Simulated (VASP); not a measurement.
# Ba8Zr8HO24 (a cell with a defect) in VASP: single point with LDA

Aim: the single point of Ba8Zr8HO24 (a cell with a defect) with LDA.

Everything below comes from runs of VASP 6.6.1. Logs are shortened: lines on timing, memory, paths and dates and some standing lists are left out, and cuts for length are marked.

### 1 The cell of the first run

The cell holds a defect, 41 atoms: a = 8.400 Å, b = 8.400 Å, c = 8.400 Å, α = 90.00°, β = 90.00°, γ = 90.00°.

### 2 Single point, LDA

INCAR reads:

```
SYSTEM = Ba8Zr8HO24
PREC = Accurate
ENCUT = 520
EDIFF = 1E-7
ISMEAR = 0
SIGMA = 0.02
LREAL = Auto
LASPH = .TRUE.
NELM = 100
ALGO = Normal
ISIF = 2
LWAVE = .FALSE.
LCHARG = .FALSE.
GGA = CA
NELECT = 320.0
NBANDS = 186
```

KPOINTS reads:

```
Automatic mesh
0
Gamma
  2 2 2
  0.5 0.5 0.5
```

POSCAR reads:

```
Ba8Zr8HO24
1.0
    8.4000000000      0.0000000000      0.0000000000
    0.0000000000      8.4000000000      0.0000000000
    0.0000000000      0.0000000000      8.4000000000
Ba Zr O H
8 8 24 1
Direct
    0.2496803186      0.2577948333      0.2651168070
    0.2496803186      0.2577948333      0.7348831930
    0.2495523165      0.7491686257      0.2530510447
    0.2495523165      0.7491686257      0.7469489553
    0.7495230799      0.2534480867      0.2579825405
    0.7495230799      0.2534480867      0.7420174595
    0.7495410039      0.7443796839      0.2547859700
    0.7495410039      0.7443796839      0.7452140300
   -0.0142360919     -0.0021826791      0.0000000000
   -0.0010666293     -0.0003409543      0.5000000000
    0.0020843582      0.4960316524      0.0000000000
   -0.0009002915      0.5019291446      0.5000000000
    0.5130732691     -0.0018369996      0.0000000000
    0.5001920442     -0.0003161785      0.5000000000
    0.4972282597      0.4962328693      0.0000000000
    0.5000963476      0.5019958765      0.5000000000
    0.2495116215     -0.0161638125      0.0000000000
    0.2495577375      0.0128726140      0.5000000000
    0.2496521968      0.5287490681      0.0000000000
    0.2496175928      0.4899960871      0.5000000000
    0.7495175018      0.0355476152      0.0000000000
    0.7495519675     -0.0112559303      0.5000000000
    0.7496976511      0.4724204922      0.0000000000
    0.7496103603      0.5125727892      0.5000000000
    0.0403131197      0.2457486715      0.0000000000
   -0.0113009899      0.2508454936      0.5000000000
   -0.0211609264      0.7514028896      0.0000000000
    0.0114765079      0.7498838306      0.5000000000
    0.4595777348      0.2460795182      0.0000000000
    0.5104908959      0.2509170611      0.5000000000
    0.5203294561      0.7516134801      0.0000000000
    0.4877074542      0.7499562575      0.5000000000
   -0.0027394323     -0.0013388963      0.2486831303
   -0.0027394323     -0.0013388963      0.7513168697
   -0.0004319269      0.4989513207      0.2499629473
   -0.0004319269      0.4989513207      0.7500370527
    0.5017063251     -0.0011098618      0.2486978834
    0.5017063251     -0.0011098618      0.7513021166
    0.4997330325      0.4991351033      0.2499805936
    0.4997330325      0.4991351033      0.7500194064
    0.2483922751      0.1019195427      0.0000000000
```

Potentials or basis: VASP PAW LDA potentials, release 64 (Ba_sv, Zr_sv, O, H).

Command:

```bash
> cat potpaw_LDA.64/Ba_sv/POTCAR potpaw_LDA.64/Zr_sv/POTCAR potpaw_LDA.64/O/POTCAR potpaw_LDA.64/H/POTCAR > POTCAR
> mpirun -np 1 vasp_std > vasp.out
```

OUTCAR:

```text
SYSTEM = Ba8Zr8HO24
   PREC = Accurate
   ENCUT = 520
   EDIFF = 1E-7
   ISMEAR = 0
   LREAL = Auto
   LASPH = .TRUE.
   NELM = 100
   ISIF = 2
   GGA = CA
   NELECT = 320.0

 ion  position               nearest neighbor table
   1  0.250  0.258  0.265-  41 2.58  20 2.77  25 2.84  29 2.84  18 2.85  35 2.92  39 2.92  30 2.95
                            26 2.95  37 3.04  33 3.04  19 3.18  17 3.20  16 3.54  12 3.54  14 3.61
   2  0.250  0.258  0.735-  41 2.58  20 2.77  25 2.84  29 2.84  18 2.85  36 2.92  40 2.92  30 2.95
                            26 2.95  38 3.04  34 3.04  19 3.18  17 3.20  16 3.54  12 3.54  14 3.61
   3  0.250  0.749  0.253-  19 2.82  28 2.88  32 2.88  17 2.90  35 2.97  39 2.97  33 2.98  37 2.98
                            20 3.01  18 3.03  27 3.11  31 3.11  12 3.61  16 3.61  10 3.63  14 3.63
   4  0.250  0.749  0.747-  19 2.82  28 2.88  32 2.88  17 2.90  36 2.97  40 2.97  34 2.98  38 2.98
                            20 3.01  18 3.03  27 3.11  31 3.11  12 3.61  16 3.61  10 3.63  14 3.63
   5  0.750  0.253  0.258-  21 2.84  23 2.84  30 2.86  26 2.86  39 2.94  35 2.94  24 2.98  37 2.99
                            33 2.99  22 3.01  29 3.26  25 3.27  16 3.59  12 3.59  14 3.61  10 3.61
   6  0.750  0.253  0.742-  21 2.84  23 2.84  30 2.86  26 2.86  40 2.94  36 2.94  24 2.98  38 2.99
                            34 2.99  22 3.01  29 3.26  25 3.27  16 3.59  12 3.59  14 3.61  10 3.61
   7  0.750  0.744  0.255-  24 2.83  31 2.88  27 2.88  22 2.91  39 2.94  35 2.94  33 2.98  37 2.98
                            32 3.01  28 3.01  23 3.13  21 3.25  16 3.57  12 3.58   9 3.61  13 3.62
   8  0.750  0.744  0.745-  24 2.83  31 2.88  27 2.88  22 2.91  40 2.94  36 2.94  34 2.98  38 2.98
                            32 3.01  28 3.01  23 3.13  21 3.25  16 3.57  12 3.58   9 3.61  13 3.62
   9  0.986  0.998  0.000-  21 2.01  27 2.07  33 2.09  34 2.09  25 2.13  17 2.22  41 2.37   8 3.61
                             7 3.61   6 3.64   5 3.64   4 3.71   3 3.71   2 3.83   1 3.83
  10  0.999  1.000  0.500-  22 2.10  28 2.10  18 2.11  33 2.11  34 2.11  26 2.11   1 3.61   2 3.61
                             5 3.61   6 3.61   3 3.63   4 3.63   7 3.64   8 3.64
  11  0.002  0.496  0.000-  19 2.10  35 2.10  36 2.10  25 2.13  23 2.13  27 2.15   1 3.65   2 3.65
                             5 3.65   6 3.65   3 3.66   4 3.66   7 3.67   8 3.67
  12  0.999  0.502  0.500-  28 2.09  24 2.10  35 2.10  36 2.10  20 2.11  26 2.11   1 3.54   2 3.54
                             7 3.58   8 3.58   5 3.59   6 3.59   3 3.61   4 3.61
  13  0.513  0.998  0.000-  21 2.01  31 2.07  37 2.09  38 2.09  29 2.13  17 2.22  41 2.39   8 3.62
                             7 3.62   6 3.64   5 3.64   4 3.71   3 3.71   2 3.82   1 3.82
  14  0.500  1.000  0.500-  22 2.10  32 2.10  18 2.11  37 2.11  38 2.11  30 2.11   1 3.61   2 3.61
                             5 3.61   6 3.61   3 3.63   4 3.63   7 3.64   8 3.64
  15  0.497  0.496  0.000-  19 2.10  39 2.10  40 2.10  29 2.12  23 2.13  31 2.15   1 3.65   2 3.65
                             5 3.65   6 3.65   3 3.66   4 3.66   7 3.66   8 3.66
  16  0.500  0.502  0.500-  32 2.09  24 2.10  39 2.10  40 2.10  20 2.11  30 2.11   1 3.54   2 3.54
                             7 3.57   8 3.57   5 3.59   6 3.59   3 3.61   4 3.61
  17  0.250  0.984  0.000-  41 0.99  13 2.22   9 2.22   4 2.90   3 2.90   2 3.20   1 3.20
  18  0.250  0.013  0.500-  10 2.11  14 2.11   1 2.85   2 2.85   3 3.03   4 3.03
  19  0.250  0.529  0.000-  15 2.10  11 2.10   3 2.82   4 2.82   1 3.18   2 3.18
  20  0.250  0.490  0.500-  16 2.11  12 2.11   1 2.77   2 2.77   3 3.01   4 3.01
  21  0.750  0.036  0.000-   9 2.01  13 2.01   5 2.84   6 2.84   7 3.25   8 3.25
  22  0.750  0.989  0.500-  14 2.10  10 2.10   7 2.91   8 2.91   5 3.01   6 3.01
  23  0.750  0.472  0.000-  11 2.13  15 2.13   5 2.84   6 2.84   7 3.13   8 3.13
[... 15 lines left out ...]
  39  0.500  0.499  0.250-  15 2.10  16 2.10   1 2.92   7 2.94   5 2.94   3 2.97
  40  0.500  0.499  0.750-  15 2.10  16 2.10   2 2.92   8 2.94   6 2.94   4 2.97
  41  0.248  0.102  0.000-  17 0.99   9 2.37  13 2.39   2 2.58   1 2.58

  LATTYP: Found a simple cubic cell.
 ALAT       =     8.4000000000

  Lattice vectors:

 A1 = (   8.4000000000,   0.0000000000,   0.0000000000)
 A2 = (   0.0000000000,   8.4000000000,   0.0000000000)
 A3 = (   0.0000000000,   0.0000000000,   8.4000000000)

Analysis of symmetry for initial positions (statically):
=====================================================================
 Subroutine PRICEL returns:
 Original cell was already a primitive cell.

 Routine SETGRP: Setting up the symmetry group for a
 simple cubic supercell.

 Subroutine GETGRP returns: Found  2 space group operations
 (whereof  2 operations were pure point group operations)
 out of a pool of 48 trial point group operations.

The static configuration has the point symmetry C_1h.

Analysis of symmetry for dynamics (positions and initial velocities):
=====================================================================
 Subroutine PRICEL returns:
 Original cell was already a primitive cell.

 Routine SETGRP: Setting up the symmetry group for a
 simple cubic supercell.

 Subroutine GETGRP returns: Found  2 space group operations
 (whereof  2 operations were pure point group operations)
 out of a pool of 48 trial point group operations.

The dynamic configuration has the point symmetry C_1h.

[... 133 lines left out ...]
  0.250000  0.250000  0.250000      4.000000
 -0.250000  0.250000  0.250000      4.000000
   k-points           NKPTS =      2   k-points in BZ     NKDIM =      2   number of bands    NBANDS=    186
   number of dos      NEDOS =    301   number of ions     NIONS =     41
   total plane-waves  NPLWV = 262144
   dimension x,y,z NGX =    64 NGY =   64 NGZ =   64
   dimension x,y,z NGXF=   128 NGYF=  128 NGZF=  128
   ions per type =               8   8  24   1
   NGX,Y,Z   is equivalent  to a cutoff of  12.67, 12.67, 12.67 a.u.
   NGXF,Y,Z  is equivalent  to a cutoff of  25.33, 25.33, 25.33 a.u.
 SYSTEM =  Ba8Zr8HO24
   PREC   = accura    normal or accurate (medium, high low for compatibility)
   ISTART =      0    job   : 0-new  1-cont  2-samecut
   ICHARG =      2    charge: 1-file 2-atom 10-const
   ISPIN  =      1    spin polarized calculation?
   LNONCOLLINEAR =      F non collinear calculations
   LSORBIT =      F    spin-orbit coupling
   LASPH  =      T    aspherical Exc in radial PAW
   ENCUT  =  520.0 eV  38.22 Ry    6.18 a.u.  15.62 15.62 15.62*2*pi/ulx,y,z
   NELM   =    100;   NELMIN=  2; NELMDL= -5     # of ELM steps
   EDIFF  = 0.1E-06   stopping-criterion for ELM
   LREAL  =      T    real-space projection
   EDIFFG = 0.1E-05   stopping-criterion for IOM
   NSW    =      0    number of steps for IOM
   IBRION =     -1    ionic relax: 0-MD 1-quasi-New 2-CG
   NFREE  =      0    steps in history (QN), initial steepest desc. (CG)
   ISIF   =      2    stress and relaxation
   ISYM   =      2    0-nonsym 1-usesym 2-fastsym
   POTIM  = 0.5000    time-step for ionic-motion
   TEBEG  =    0.0;   TEEND  =   0.0 temperature during run
   PSTRESS=    0.0 pullay stress
   NELECT =     320.0000    total number of electrons
   NUPDOWN=      -1.0000    fix difference up-down
   EMIN   =  10.00;   EMAX   =-10.00  energy-range for DOS
   EFERMI =   0.00;   METHOD = LEGACY
   ISMEAR =     0;   SIGMA  =   0.02  broadening in eV -4-tet -1-fermi 0-gaus
   EFERMI_NEDOS =   21; number of points for ismear=-14 and -15
   IALGO  =     38    algorithm
   IMIX   =      4    mixing-type and parameters
     AMIX     =   0.40;   BMIX     =  1.00
     AMIX_MAG =   1.60;   BMIX_MAG =  1.00
  volume/ion in A,a.u.               =      14.46        97.56
  Fermi-wavevector in a.u.,A,eV,Ry     =   1.333047  2.519094 24.177756  1.777015
  Thomas-Fermi vector in A             =   2.461935
   LORBIT       =      0    0 simple, 1 ext, 2 COOP (PROOUT), +10 PAW based schemes
   GGA     = CA    functional components
   LHFCALC =     F    Hartree Fock is set to
   AEXX    =    0.0000 exact exchange contribution
   IVDW    =     0    specifies the selected vdW correction
   LEPSILON=     F    determine dielectric tensor
   LRPA    =     F    only Hartree local field effects (RPA)
 non-spin polarized calculation
 Gauss-broadening in eV      SIGMA  =   0.02
  energy-cutoff  :      520.00
  volume of cell :      592.70
 maximum number of plane-waves:     15987
 NGX is ok and might be reduce to    64
   NGX = 31   NGY = 31   NGZ = 31

 number of electron     319.9999998 magnetization

 Free energy of the ion-electron system (eV)
  ---------------------------------------------------
  ext. energy  EPLUGINS =         0.00000000
  ---------------------------------------------------
  free energy    TOTEN  =      -374.14945000 eV

  energy without entropy =     -374.14945000  energy(sigma->0) =     -374.14945000

 E-fermi :   3.3782     XC(G=0): -11.2037

 val. band max:        3.2484246526   @ k =   0.2500   0.2500   0.2500
 cond. band min:       7.1424396873   @ k =  -0.2500   0.2500   0.2500
 fundamental gap:      3.8940150348
 Fermi energy:         3.3781863799

 k-point     1 :       0.2500    0.2500    0.2500
  band No.  band energies     occupation
      1     -43.4323      2.00000
      2     -43.4281      2.00000
      3     -43.3283      2.00000
      4     -43.3249      2.00000
      5     -43.2416      2.00000
      6     -43.2392      2.00000
[... 164 lines left out ...]
    171       8.5840      0.00000
    172       8.6061      0.00000

 k-point     2 :      -0.2500    0.2500    0.2500
  band No.  band energies     occupation
      1     -43.4323      2.00000
      2     -43.4281      2.00000
      3     -43.3283      2.00000
      4     -43.3249      2.00000
      5     -43.2416      2.00000
      6     -43.2392      2.00000
[... 164 lines left out ...]
    171       8.5844      0.00000
    172       8.6051      0.00000
 [bands above 172 left out]

------------------------ aborting loop because EDIFF is reached ----------------------------------------

  FORCE on cell =-STRESS in cart. coord.  units (eV):
  Direction    XX          YY          ZZ          XY          YZ          ZX
  --------------------------------------------------------------------------------------
  -------------------------------------------------------------------------------------
  Total      -21.7102735    -27.9060863    -21.8586275      0.0705876      0.0000000      0.0000000
  in kB      -58.6864742    -75.4347849    -59.0874998      0.1908101      0.0000000      0.0000000
  external PRESSURE =     -64.4029196 kB  Pullay stress =       0.0000000 kB

 VOLUME and BASIS-vectors are now :
 -----------------------------------------------------------------------------
  energy-cutoff  :      520.00
  volume of cell :      592.70
      direct lattice vectors                 reciprocal lattice vectors
     8.400000000  0.000000000  0.000000000     0.119047619  0.000000000  0.000000000
     0.000000000  8.400000000  0.000000000     0.000000000  0.119047619  0.000000000
     0.000000000  0.000000000  8.400000000     0.000000000  0.000000000  0.119047619

 POSITION                                       TOTAL-FORCE (eV/Angst)
 -----------------------------------------------------------------------------------
      2.09731      2.16548      2.22698         0.001222     -0.024099     -0.027336
      2.09731      2.16548      6.17302         0.001222     -0.024099      0.027336
      2.09624      6.29302      2.12563         0.000317      0.022390     -0.012103
      2.09624      6.29302      6.27437         0.000317      0.022390      0.012103
      6.29599      2.12896      2.16705        -0.000286     -0.011240     -0.015912
      6.29599      2.12896      6.23295        -0.000286     -0.011240      0.015912
[... 33 lines left out ...]
      4.19776      4.19273      6.30016        -0.000710     -0.001032      0.003098
      2.08650      0.85612      0.00000        -0.000284      0.154502      0.000000
 -----------------------------------------------------------------------------------
    total drift:                                0.011281     -0.002190     -0.000006

  FREE ENERGIE OF THE ION-ELECTRON SYSTEM (eV)
  ---------------------------------------------------
  free  energy   TOTEN  =      -374.1494499999 eV

  energy  without entropy=     -374.1494499999  energy(sigma->0) =     -374.14945000
```

Wall time 4.5 min (1 thread of Intel Xeon 6975P-C (Granite Rapids), shared host); peak memory 0.51 GiB.

Results:

| Property | Result |
| --- | --- |
| Free energy | -374.1494 eV |
| Largest force | 0.155 eV/Å |

Forces on the atoms (eV/Å):
```
Ba   0.001 -0.024 -0.027
Ba   0.001 -0.024  0.027
Ba   0.000  0.022 -0.012
Ba   0.000  0.022  0.012
Ba   0.000 -0.011 -0.016
Ba   0.000 -0.011  0.016
Ba   0.000  0.017 -0.013
Ba   0.000  0.017  0.013
Zr   0.032  0.002  0.000
Zr   0.003 -0.003  0.000
Zr  -0.004  0.001  0.000
Zr  -0.003  0.002  0.000
Zr  -0.031  0.001  0.000
Zr  -0.005 -0.003  0.000
Zr   0.003  0.000  0.000
Zr   0.000  0.002  0.000
O    0.002 -0.121  0.000
O    0.001 -0.019  0.000
O    0.000 -0.038  0.000
O   -0.001  0.036  0.000
O    0.000 -0.023  0.000
O    0.000  0.003  0.000
O   -0.001  0.027  0.000
O   -0.001 -0.012  0.000
O   -0.032 -0.012  0.000
O    0.003 -0.003  0.000
O    0.023 -0.011  0.000
O   -0.008  0.006  0.000
O    0.029 -0.012  0.000
O   -0.006 -0.002  0.000
O   -0.023 -0.012  0.000
O    0.008  0.005  0.000
O    0.007  0.008  0.003
O    0.007  0.008 -0.003
O    0.002 -0.001 -0.002
O    0.002 -0.001  0.002
O   -0.005  0.006  0.002
O   -0.005  0.006 -0.002
O   -0.001 -0.001 -0.003
O   -0.001 -0.001  0.003
H    0.000  0.155  0.000
```

Levels at points of the mesh, in eV from the Fermi level:
```tsv
k point	band 156	band 157	band 158	band 159	band 160	band 161	band 162	band 163	band 164	band 165
(0.25, 0.25, 0.25)	-0.32	-0.25	-0.22	-0.14	-0.13	3.76	3.79	3.82	4.05	4.06
```

Caveat: the cell carries a net charge on a neutralising background, which shifts energy and pressure; the cell is charged against a uniform background, so pressure and absolute levels hang on convention; spin-orbit coupling is left out, which moves the levels of the heavy elements.
